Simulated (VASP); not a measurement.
# Sn (P6_3/mmc) in VASP: further runs

The runs below take Sn through single point, with PBE.

All numbers are computed with VASP 6.6.1; they aren't measurements. Logs are shortened: lines on timing, memory, paths and dates and some standing lists are left out, and cuts for length are marked.

## Step 1: The cell of the first run

It takes space group P6_3/mmc (No. 194, hexagonal). Conventional cell: a = 4.478 Å, b = 4.478 Å, c = 7.385 Å, α = 90.00°, β = 90.00°, γ = 120.00°. Sn (site symmetry 3m) has 4 Sn at 2.75 to 2.77 Å within 3.6 Å.

## Step 2: Single point, PBE

INCAR reads:

```
PREC = Accurate
ENCUT = 520
EDIFF = 1E-6
ISMEAR = 0
SIGMA = 0.1
LREAL = False
LASPH = True
NELM = 60
ALGO = Normal
ISIF = 2
LWAVE = False
LCHARG = False
GGA = PE
NBANDS = 36
```

KPOINTS reads:

```
Automatic mesh
0
Gamma
  6 6 4
```

POSCAR reads:

```
Sn
1.0
    4.4782619153      0.0000000000      0.0000000000
   -2.2391309577      3.8782885834      0.0000000000
    0.0000000000      0.0000000000      7.3853466719
Sn
4
Direct
    0.6666666667      0.3333333333      0.0627911807
    0.3333333333      0.6666666667      0.5627911807
    0.6666666667      0.3333333333      0.4372088193
    0.3333333333      0.6666666667      0.9372088193
```

Potentials or basis: VASP PAW PBE potentials, release 64 (Sn_d).

Launch:

```
> cat potpaw_PBE.64/Sn_d/POTCAR > POTCAR
> mpirun -np 1 vasp_std > vasp.out
```

OUTCAR:

```text
PREC = Accurate
   ENCUT = 520
   EDIFF = 1E-6
   ISMEAR = 0
   LREAL = False
   LASPH = True
   NELM = 60
   ISIF = 2
   GGA = PE

 ion  position               nearest neighbor table
   1  0.667  0.333  0.063-   4 2.75   4 2.75   4 2.75   3 2.77
   2  0.333  0.667  0.563-   3 2.75   3 2.75   3 2.75   4 2.77
   3  0.667  0.333  0.437-   2 2.75   2 2.75   2 2.75   1 2.77
   4  0.333  0.667  0.937-   1 2.75   1 2.75   1 2.75   2 2.77

  LATTYP: Found a hexagonal cell.
 ALAT       =     4.4782619153
 C/A-ratio  =     1.6491546970

  Lattice vectors:

 A1 = (   4.4782619153,   0.0000000000,   0.0000000000)
 A2 = (  -2.2391309577,   3.8782885834,   0.0000000000)
 A3 = (   0.0000000000,   0.0000000000,   7.3853466719)

Analysis of symmetry for initial positions (statically):
=====================================================================
 Subroutine PRICEL returns:
 Original cell was already a primitive cell.

 Routine SETGRP: Setting up the symmetry group for a
 hexagonal supercell.

 Subroutine GETGRP returns: Found 24 space group operations
 (whereof 12 operations were pure point group operations)
 out of a pool of 24 trial point group operations.

The static configuration has the point symmetry D_3d.
 The point group associated with its full space group is D_6h.

Analysis of symmetry for dynamics (positions and initial velocities):
=====================================================================
 Subroutine PRICEL returns:
 Original cell was already a primitive cell.

 Routine SETGRP: Setting up the symmetry group for a
 hexagonal supercell.

 Subroutine GETGRP returns: Found 24 space group operations
 (whereof 12 operations were pure point group operations)
 out of a pool of 24 trial point group operations.

The dynamic configuration has the point symmetry D_3d.
 The point group associated with its full space group is D_6h.

 Subroutine INISYM returns: Found 24 space group operations
 (whereof 12 operations are pure point group operations),
 and found     1 'primitive' translations

----------------------------------------------------------------------------------------

                                     Primitive cell

  volume of cell :     128.2686

  direct lattice vectors                    reciprocal lattice vectors
     4.478261915  0.000000000  0.000000000     0.223300919  0.128922846  0.000000000
    -2.239130958  3.878288583  0.000000000     0.000000000  0.257845691  0.000000000
     0.000000000  0.000000000  7.385346672     0.000000000  0.000000000  0.135403258
[... 78 lines left out ...]
   ISPIN  =      1    spin polarized calculation?
   LNONCOLLINEAR =      F non collinear calculations
   LSORBIT =      F    spin-orbit coupling
   LASPH  =      T    aspherical Exc in radial PAW
   ENCUT  =  520.0 eV  38.22 Ry    6.18 a.u.   8.33  8.33 13.73*2*pi/ulx,y,z
   NELM   =     60;   NELMIN=  2; NELMDL= -5     # of ELM steps
   EDIFF  = 0.1E-05   stopping-criterion for ELM
   LREAL  =      F    real-space projection
[... 7 lines left out ...]
   TEBEG  =    0.0;   TEEND  =   0.0 temperature during run
   PSTRESS=    0.0 pullay stress
   NELECT =      56.0000    total number of electrons
   NUPDOWN=      -1.0000    fix difference up-down
   EMIN   =  10.00;   EMAX   =-10.00  energy-range for DOS
   EFERMI =   0.00;   METHOD = LEGACY
   ISMEAR =     0;   SIGMA  =   0.10  broadening in eV -4-tet -1-fermi 0-gaus
   EFERMI_NEDOS =   21; number of points for ismear=-14 and -15
   IALGO  =     38    algorithm
   IMIX   =      4    mixing-type and parameters
     AMIX     =   0.40;   BMIX     =  1.00
     AMIX_MAG =   1.60;   BMIX_MAG =  1.00
  volume/ion in A,a.u.               =      32.07       216.40
  Fermi-wavevector in a.u.,A,eV,Ry     =   1.241931  2.346909 20.985513  1.542392
  Thomas-Fermi vector in A             =   2.376307
   LORBIT       =      0    0 simple, 1 ext, 2 COOP (PROOUT), +10 PAW based schemes
   GGA     = PE    functional components
   LHFCALC =     F    Hartree Fock is set to
   AEXX    =    0.0000 exact exchange contribution
   IVDW    =     0    specifies the selected vdW correction
   LEPSILON=     F    determine dielectric tensor
   LRPA    =     F    only Hartree local field effects (RPA)
 non-spin polarized calculation
 Gauss-broadening in eV      SIGMA  =   0.10
  energy-cutoff  :      520.00
  volume of cell :      128.27
 maximum number of plane-waves:      3474
 NGX is ok and might be reduce to    36
   NGX = 17   NGY = 17   NGZ = 27

 number of electron      56.0000024 magnetization

 Free energy of the ion-electron system (eV)
  ---------------------------------------------------
  ext. energy  EPLUGINS =         0.00000000
  ---------------------------------------------------
  free energy    TOTEN  =       -14.93837389 eV

  energy without entropy =      -14.93721740  energy(sigma->0) =      -14.93779565

 E-fermi :   6.3851     XC(G=0):  -9.1495

 val. band max:        6.3288844232   @ k =   0.0000   0.0000   0.0000
 cond. band min:       6.4511613981   @ k =   0.0000   0.0000   0.2500
 fundamental gap:      0.1222769749
 Fermi energy:         6.3850832046

 k-point     1 :       0.0000    0.0000    0.0000
  band No.  band energies     occupation
      1     -15.5433      2.00000
      2     -15.5433      2.00000
      3     -15.4783      2.00000
      4     -15.4783      2.00000
      5     -15.4767      2.00000
      6     -15.4526      2.00000
[... 808 lines left out ...]
     35      11.9776      0.00000
     36      11.9776      0.00000

------------------------ aborting loop because EDIFF is reached ----------------------------------------

  FORCE on cell =-STRESS in cart. coord.  units (eV):
  Direction    XX          YY          ZZ          XY          YZ          ZX
  --------------------------------------------------------------------------------------
  -------------------------------------------------------------------------------------
  Total        5.6845926      5.6845926      5.1942036     -0.0000000      0.0000000      0.0000000
  in kB       71.0050814     71.0050814     64.8797335     -0.0000000      0.0000000      0.0000000
  external PRESSURE =      68.9632988 kB  Pullay stress =       0.0000000 kB

 VOLUME and BASIS-vectors are now :
 -----------------------------------------------------------------------------
  energy-cutoff  :      520.00
  volume of cell :      128.27
      direct lattice vectors                 reciprocal lattice vectors
     4.478261915  0.000000000  0.000000000     0.223300919  0.128922846  0.000000000
    -2.239130958  3.878288583  0.000000000     0.000000000  0.257845691  0.000000000
     0.000000000  0.000000000  7.385346672     0.000000000  0.000000000  0.135403258

 POSITION                                       TOTAL-FORCE (eV/Angst)
 -----------------------------------------------------------------------------------
      2.23913      1.29276      0.46373        -0.000000      0.000000      0.059851
     -0.00000      2.58553      4.15641         0.000000     -0.000000      0.059851
      2.23913      1.29276      3.22894        -0.000000      0.000000     -0.059851
     -0.00000      2.58553      6.92161         0.000000     -0.000000     -0.059851
 -----------------------------------------------------------------------------------
    total drift:                                0.000000     -0.000000      0.000000

  FREE ENERGIE OF THE ION-ELECTRON SYSTEM (eV)
  ---------------------------------------------------
  free  energy   TOTEN  =       -14.9383738910 eV

  energy  without entropy=      -14.9372174038  energy(sigma->0) =      -14.93779565
```

OSZICAR:

```text
N       E                     dE             d eps       ncg     rms          rms(c)
DAV:   1     0.569663448420E+03    0.56966E+03   -0.28702E+04  1524   0.234E+03
DAV:   2     0.649810065192E+02   -0.50468E+03   -0.49660E+03  1520   0.583E+02
DAV:   3    -0.114270746289E+02   -0.76408E+02   -0.75670E+02  1656   0.200E+02
DAV:   4    -0.149983742819E+02   -0.35713E+01   -0.35622E+01  1764   0.491E+01
DAV:   5    -0.150982787167E+02   -0.99904E-01   -0.99892E-01  1952   0.816E+00    0.501E+00
DAV:   6    -0.149876768432E+02    0.11060E+00   -0.76854E-02  1976   0.238E+00    0.297E+00
DAV:   7    -0.149333420570E+02    0.54335E-01   -0.11944E-01  1636   0.282E+00    0.241E-01
DAV:   8    -0.149379578103E+02   -0.46158E-02   -0.17279E-02  1644   0.129E+00    0.755E-02
DAV:   9    -0.149381726776E+02   -0.21487E-03   -0.91171E-04  2060   0.282E-01    0.385E-02
DAV:  10    -0.149383629307E+02   -0.19025E-03   -0.37483E-04  1812   0.100E-01    0.150E-02
DAV:  11    -0.149383701465E+02   -0.72158E-05   -0.17598E-05  1776   0.374E-02    0.777E-03
DAV:  12    -0.149383739730E+02   -0.38265E-05   -0.11803E-05  1592   0.284E-02    0.201E-03
DAV:  13    -0.149383738910E+02    0.81970E-07   -0.32565E-07  1096   0.698E-03
   1 F= -.14938374E+02 E0= -.14937796E+02  d E =-.115649E-02
```

stdout:

```text
POSCAR found type information on POSCAR Sn
 POSCAR found :  1 types and       4 ions
 scaLAPACK will be used
 LDA part: xc-table for (Slater+PW92), standard interpolation
 POSCAR, INCAR and KPOINTS ok, starting setup
 FFT: planning ... GRIDC
 FFT: planning ... GRID_SOFT
 FFT: planning ... GRID
 WAVECAR not read
 entering main loop
```

Wall time 70 s (1 thread of Intel Xeon Platinum 8488C (Sapphire Rapids), shared host); peak memory 0.28 GiB.

Results:

- Free energy: -14.9384 eV
- Pressure: 6.9 GPa
- Largest force: 0.060 eV/Å
- Band gap on the k mesh: 0.12 eV, indirect (least direct gap 0.23 eV)

Forces in eV/Å, atoms in the order of the input:
```
Sn   0.000  0.000  0.060
Sn   0.000  0.000  0.060
Sn   0.000  0.000 -0.060
Sn   0.000  0.000 -0.060
```

Stress tensor (GPa, compression positive):
```
7.10 0.00 0.00
0.00 7.10 0.00
0.00 0.00 6.49
```

Caveat: spin-orbit coupling is left out, which moves the levels of the heavy elements. A k mesh can miss the band edges.

## Step 3: Single point, PBE

This run uses another cell than the first one, of 36.78 Å³/atom, 1.147 times its volume.

INCAR reads:

```
PREC = Accurate ; ENCUT = 520
EDIFF = 1E-6 ; ISMEAR = 0
SIGMA = 0.01 ; LREAL = False
LASPH = True ; NELM = 100
ALGO = Fast ; ISIF = 2
LWAVE = False ; LCHARG = False
GGA = PE ; NBANDS = 36
```

KPOINTS reads:

```
regular mesh
0
Gamma
  12 12 6
```

POSCAR reads:

```
Sn
1.0
    4.6930968246      0.0000000000      0.0000000000
   -2.3465484123      4.0643410725      0.0000000000
    0.0000000000      0.0000000000      7.7139746599
Sn
4
Direct
    0.6666666667      0.3333333333      0.0625968089
    0.3333333333      0.6666666667      0.5625968089
    0.6666666667      0.3333333333      0.4374031911
    0.3333333333      0.6666666667      0.9374031911
```

Potentials or basis: VASP PAW PBE potentials, release 64 (Sn_d).

Launch:

```
> cat potpaw_PBE.64/Sn_d/POTCAR > POTCAR
> mpirun -np 1 vasp_std > vasp.out
```

It took 5 min on 1 thread of Intel Xeon Platinum 8488C (Sapphire Rapids), shared host; peak memory 0.44 GiB.

The run converged. Its results:

- Free energy: -15.3204 eV
- Pressure: -0.1 GPa
- Band gap on the k mesh: zero (band 28 reaches 4.95 eV, above the bottom of band 29 at 4.86 eV)

Levels at points of the mesh, in eV from the Fermi level:
```
           k point  band 26  band 27  band 28  band 29  band 30  band 31
(0.00, 0.00, 0.00)    -1.10    -0.36    -0.04     0.12     0.12     1.94
(0.50, 0.00, 0.00)    -2.28    -1.96    -1.07     0.63     1.07     3.13
(0.00, 0.00, 0.50)    -0.62    -0.62    -0.62     0.21     0.21     2.80
(0.50, 0.00, 0.50)    -1.90    -1.78    -1.78     0.44     0.44     1.96
```

Caveat: spin-orbit coupling is left out, which moves the levels of the heavy elements.

## Step 4: Single point, PBE

This run uses another cell than the first one, of 36.78 Å³/atom, 1.147 times its volume.

INCAR reads:

```
  PREC = Accurate
  ENCUT = 520
  EDIFF = 1E-6
  ISMEAR = 0
  SIGMA = 0.1
  LREAL = F
  LASPH = T
  NELM = 100
  ALGO = Fast
  ISIF = 2
  LWAVE = F
  LCHARG = T
  GGA = PE
  LELF = T
  LVHAR = T
  NBANDS = 36
```

KPOINTS reads:

```
Automatic mesh
0
Gamma
  12 12 6
```

POSCAR is that of step 3.

Potentials or basis: VASP PAW PBE potentials, release 64 (Sn_d).

Launch:

```
> cat potpaw_PBE.64/Sn_d/POTCAR > POTCAR
> mpirun -np 1 vasp_std > vasp.out
```

OUTCAR:

```text
PREC = Accurate
   ENCUT = 520
   EDIFF = 1E-6
   ISMEAR = 0
   LREAL = F
   LASPH = T
   NELM = 100
   ISIF = 2
   GGA = PE

 ion  position               nearest neighbor table
   1  0.667  0.333  0.063-   4 2.88   4 2.88   4 2.88   3 2.89
   2  0.333  0.667  0.563-   3 2.88   3 2.88   3 2.88   4 2.89
   3  0.667  0.333  0.437-   2 2.88   2 2.88   2 2.88   1 2.89
   4  0.333  0.667  0.937-   1 2.88   1 2.88   1 2.88   2 2.89

  LATTYP: Found a hexagonal cell.
 ALAT       =     4.6930968246
[... 1136 lines left out ...]

  FORCE on cell =-STRESS in cart. coord.  units (eV):
  Direction    XX          YY          ZZ          XY          YZ          ZX
  --------------------------------------------------------------------------------------
  -------------------------------------------------------------------------------------
  Total       -0.0658503     -0.0658503     -0.0459924      0.0000000      0.0000000      0.0000000
  in kB       -0.7170349     -0.7170349     -0.5008057      0.0000000      0.0000000      0.0000000
  external PRESSURE =      -0.6449585 kB  Pullay stress =       0.0000000 kB

 VOLUME and BASIS-vectors are now :
 -----------------------------------------------------------------------------
  energy-cutoff  :      520.00
  volume of cell :      147.14
      direct lattice vectors                 reciprocal lattice vectors
     4.693096825  0.000000000  0.000000000     0.213078919  0.123021171  0.000000000
    -2.346548412  4.064341073  0.000000000     0.000000000  0.246042343  0.000000000
     0.000000000  0.000000000  7.713974660     0.000000000  0.000000000  0.129634857

 POSITION                                       TOTAL-FORCE (eV/Angst)
 -----------------------------------------------------------------------------------
      2.34655      1.35478      0.48287         0.000000      0.000000     -0.000281
     -0.00000      2.70956      4.33986         0.000000      0.000000     -0.000281
      2.34655      1.35478      3.37412         0.000000     -0.000000      0.000281
     -0.00000      2.70956      7.23110        -0.000000      0.000000      0.000281
 -----------------------------------------------------------------------------------
    total drift:                                0.000000     -0.000000      0.000000

  FREE ENERGIE OF THE ION-ELECTRON SYSTEM (eV)
  ---------------------------------------------------
  free  energy   TOTEN  =       -15.3209646732 eV

  energy  without entropy=      -15.3201025900  energy(sigma->0) =      -15.32053363
```

OSZICAR:

```text
N       E                     dE             d eps       ncg     rms          rms(c)
DAV:   1     0.549616634929E+03    0.54962E+03   -0.28668E+04  5552   0.221E+03
DAV:   2     0.613446210679E+02   -0.48827E+03   -0.48086E+03  5472   0.563E+02
DAV:   3    -0.118563827157E+02   -0.73201E+02   -0.72281E+02  6156   0.194E+02
DAV:   4    -0.153106429218E+02   -0.34543E+01   -0.34456E+01  6232   0.474E+01
DAV:   5    -0.154115050531E+02   -0.10086E+00   -0.10085E+00  7000   0.818E+00    0.409E+00
RMM:   6    -0.153468651821E+02    0.64640E-01   -0.52372E-02  6476   0.220E+00    0.244E+00
RMM:   7    -0.153142837017E+02    0.32581E-01   -0.98830E-02  6530   0.270E+00    0.221E-01
RMM:   8    -0.153192263938E+02   -0.49427E-02   -0.23599E-02  6502   0.120E+00    0.756E-02
RMM:   9    -0.153205929477E+02   -0.13666E-02   -0.10142E-02  8243   0.754E-01    0.746E-02
RMM:  10    -0.153209229092E+02   -0.32996E-03   -0.16014E-03  8135   0.262E-01    0.257E-02
RMM:  11    -0.153209565980E+02   -0.33689E-04   -0.23380E-04  8264   0.959E-02    0.812E-03
RMM:  12    -0.153209636009E+02   -0.70029E-05   -0.54601E-05  8287   0.406E-02    0.212E-03
RMM:  13    -0.153209650298E+02   -0.14289E-05   -0.91490E-06  5677   0.201E-02    0.188E-03
RMM:  14    -0.153209646732E+02    0.35659E-06   -0.31594E-06  4531   0.142E-02
   1 F= -.15320965E+02 E0= -.15320534E+02  d E =-.862083E-03
```

Run time: 4.9 min. Hardware: 1 thread of Intel Xeon Platinum 8488C (Sapphire Rapids), shared host; peak memory 0.44 GiB.

Results:

* Free energy: -15.3210 eV
* Pressure: -0.1 GPa
* Band gap on the k mesh: zero (band 28 reaches 4.95 eV, above the bottom of band 29 at 4.86 eV)

Levels at points of the mesh, in eV from the Fermi level:
```csv
k point,band 26,band 27,band 28,band 29,band 30,band 31
"(0.00, 0.00, 0.00)",-1.12,-0.38,-0.06,0.10,0.10,1.92
"(0.50, 0.00, 0.00)",-2.30,-1.98,-1.09,0.61,1.05,3.11
"(0.00, 0.00, 0.50)",-0.64,-0.64,-0.64,0.19,0.19,2.78
"(0.50, 0.00, 0.50)",-1.92,-1.80,-1.80,0.41,0.41,1.94
```

Caveat: spin-orbit coupling is left out, which moves the levels of the heavy elements.

## Step 5: Overview

```csv
cell,k mesh,smearing,gap on the mesh (eV),pressure (GPa)
"a = 4.478, b = 4.478, c = 7.385 Å, angles 90.0, 90.0, 120.0°, 4 atoms",6 × 6 × 4,gaussian 0.1 eV,0.12,6.9
"a = 4.693, b = 4.693, c = 7.714 Å, angles 90.0, 90.0, 120.0°, 4 atoms",12 × 12 × 6,gaussian 0.01 eV,none,-0.1
"a = 4.693, b = 4.693, c = 7.714 Å, angles 90.0, 90.0, 120.0°, 4 atoms",12 × 12 × 6,gaussian 0.1 eV,none,-0.1
```

Alike in all rows: task single point; level PBE; potentials or basis VASP PAW PBE potentials, release 64 (Sn_d); no spin polarisation; cutoff (eV) 520.

Caveats: spin-orbit coupling is left out, which moves the levels of the heavy elements.

Absolute energies hang on the potentials; compare differences alone.
